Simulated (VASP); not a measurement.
A run of VASP 6.6.1 is set up as follows.

The input POSCAR:

```
Ti
1.0
   -1.6410000000      1.6410000000      1.6410000000
    1.6410000000     -1.6410000000      1.6410000000
    1.6410000000      1.6410000000     -1.6410000000
Ti
1
Direct
    0.0000000000      0.0000000000      0.0000000000
```

Contents of INCAR.step1:

```
SYSTEM = Ti
PREC     = Accurate       ! precision mode
ENCUT    = 520            ! plane-wave cutoff, eV
EDIFF    = 1E-5           ! SCF threshold, eV
ISMEAR   = -1             ! smearing method
SIGMA    = 0.05           ! smearing width, eV
LREAL    = .FALSE.        ! projectors in reciprocal space
LASPH    = .TRUE.         ! aspherical terms in the spheres
NELM     = 100            ! most SCF steps
ALGO     = Normal         ! electronic algorithm
ISIF     = 2              ! what is computed and relaxed
LWAVE    = .TRUE.         ! write WAVECAR
LCHARG   = .FALSE.        ! write CHGCAR
NBANDS   = 12             ! bands
GGA      = PE             ! functional
```

The input INCAR.step2:

```
SYSTEM = Ti
PREC     = Accurate       ! precision mode
ENCUT    = 520            ! plane-wave cutoff, eV
EDIFF    = 1E-6           ! SCF threshold, eV
ISMEAR   = -1             ! smearing method
SIGMA    = 0.05           ! smearing width, eV
LREAL    = .FALSE.        ! projectors in reciprocal space
LASPH    = .TRUE.         ! aspherical terms in the spheres
NELM     = 100            ! most SCF steps
ALGO     = Normal         ! electronic algorithm
ISIF     = 2              ! what is computed and relaxed
LWAVE    = .FALSE.        ! write WAVECAR
LCHARG   = .FALSE.        ! write CHGCAR
GGA      = PE             ! functional
LHFCALC  = .TRUE.         ! exact exchange
HFSCREEN = 0.2079         ! screening, 1/A
PRECFOCK = Normal       
NBANDS   = 12             ! bands
ISTART   = 1
```

Contents of KPOINTS:

```
Automatic mesh
0
G
  8 8 8
  0 0 0
```

Potentials or basis: VASP PAW PBE potentials, release 64 (Ti_sv).

The run is started by

```bash
$ cat potpaw_PBE.64/Ti_sv/POTCAR > POTCAR
$ cp INCAR.step1 INCAR
$ mpirun -np 1 vasp_std > vasp.out
$ cp INCAR.step2 INCAR
$ mpirun -np 1 vasp_std > vasp.out
```

(1) Estimate the pressure.

(2) Estimate the band gap on the k mesh.

## Answers

(1) -3.6 GPa.

(2) zero (bands 6 and 7 overlap by 2.50 eV).

Caveat: the cell stands under tension; the PAW data sets were made with another functional, which shifts forces and pressure a little.

Run time: the HSE06 single point behind this took 32 min of wall time on one MPI rank of AMD EPYC 9R14 (Zen 4). The host was shared, so the time is rough.
